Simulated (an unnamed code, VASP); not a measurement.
## Two plane-wave programs on GeMo

Contents of INCAR:

```
SYSTEM = GeMo
PREC = Accurate
ENCUT = 500
EDIFF = 1E-6
ISMEAR = -1
SIGMA = 0.1
LREAL = .False.
LASPH = .True.
NELM = 120
ALGO = Normal
ISIF = 2
LWAVE = .False.
LCHARG = .False.
GGA = PE
NBANDS = 21
GGA_COMPAT = .False.
```

Contents of KPOINTS:

```
Automatic mesh
0
Gamma
  15 15 15
  0 0 0
```

Contents of POSCAR:

```
GeMo
1.0
    0.0000000000      2.1319057476      2.1319057476
    2.1319057476      0.0000000000      2.1319057476
    2.1319057476      2.1319057476      0.0000000000
Mo Ge
1 1
Direct
    0.0000000000      0.0000000000      0.0000000000
    0.5000000000      0.5000000000      0.5000000000
```

Input for the unnamed code:

```yaml
crystal:
  lattice:
    - [0.0, 2.1319057476, 2.1319057476]
    - [2.1319057476, 0.0, 2.1319057476]
    - [2.1319057476, 2.1319057476, 0.0]
  atoms:
    - { symbol: Mo, position: [0.0, 0.0, 0.0] }
    - { symbol: Ge, position: [0.5, 0.5, 0.5] }
kpoints:
  mp_grid: { grid: [15, 15, 15] }
scf:
  occupations: { method: fermi_dirac, width: 0.1 }
hamiltonian:
  xc: pbe
  pseudopotentials: { kind: paw }
output:
  forces: true
  stress: true
  eigenvalues: true
```

Change from the starting cell: volume scaled by 0.57, to set the pressure.

Alike in both runs: task single point; functional PBE; k mesh 15 × 15 × 15; occupations fermi-dirac, width 0.1 eV; no spin polarisation.

|  | VASP | unnamed code |
| --- | --- | --- |
| version | VASP 6.6.1 | unnamed code |
| potentials or method | VASP PAW PBE potentials, release 64 (Mo_sv, Ge_d) | PAW with the unnamed code's default frozen-core files, scalar-relativistic |
| plane-wave cutoff (eV) | 500 | 420 |
| valence electrons in the cell | 28 | 28 |

The unnamed code gave:

```
pressure (GPa) : 297.4
```

Q: What did VASP give for the same quantities?

A: Pressure (GPa): 302.6.

Both programs put the cell under a high pressure, so it lies far from rest at this level. The functional is the same, so the differences come from potentials, cutoffs and numerics.

Noted on VASP's run: the cell as given lies far from equilibrium.

Time and hardware:

|  | unnamed code | VASP |
| --- | --- | --- |
| wall time | 2.4 s | not given |
| run on | 1 thread | 1 core |
| processor | Arm Neoverse V2 | Intel Xeon 8259CL |
| launch command | `dft run input.yaml --threads 1 --pin off --max-ram 3584MiB --backend cpu --events-out ev --progress --plain --runs-dir out` | `mpirun -np 1 vasp_std > vasp.out` |

Each time is that of a single run on a host shared with other jobs, which can slow it. A run may also have computed things that aren't shown. The unnamed code was a development build. These times show the scale of the cost.
